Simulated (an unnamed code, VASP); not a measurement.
**One calculation of CO2, two programs**

```
C O
1.0
     2.67772   -2.34309    0.00000
     2.67772    2.34309    0.00000
     0.00000    0.00000    7.17119
C O
2 4
Direct
  0.00000 0.00000 0.00000
  0.50000 0.50000 0.50000
  0.80609 0.19391 0.89741
  0.19391 0.80609 0.10259
  0.69391 0.30609 0.39741
  0.30609 0.69391 0.60259
```

Alike in both runs: task single point; functional PBE; k mesh 6 × 6 × 4; occupations gaussian, width 0.02 eV; no spin polarisation.

|  | VASP | unnamed code |
| --- | --- | --- |
| version | VASP 6.6.1 | unnamed code |
| potentials or method | VASP PAW PBE potentials, release 64 (C, O) | scalar-relativistic, plane waves, PAW |
| plane-wave cutoff (eV) | 520 | 420 |
| valence electrons in the cell | 32 | 32 |

The unnamed code gave:

* gap on the k mesh at the Fermi level (eV): 6.63
* least direct gap on the mesh (eV): 7.11
* pressure (GPa): 1.2
* traceless stress, the component that is largest in VASP (GPa): 0.11
* rms of the force components (eV/Å): 0.013

Problem. Which values does VASP return?

Solution. gap on the k mesh at the Fermi level (eV): 6.60; least direct gap on the mesh (eV): 7.09; pressure (GPa): 2.7; traceless stress, the component that is largest in VASP (GPa): 1.54; rms of the force components (eV/Å): 0.287.

Atom by atom the forces differ by 0.298 eV/Å (rms over components). With one functional, cell and mesh, what is left measures potentials, basis and numerics.

Noted on VASP's run: the standard files for N, O and F lose accuracy on very short bonds.
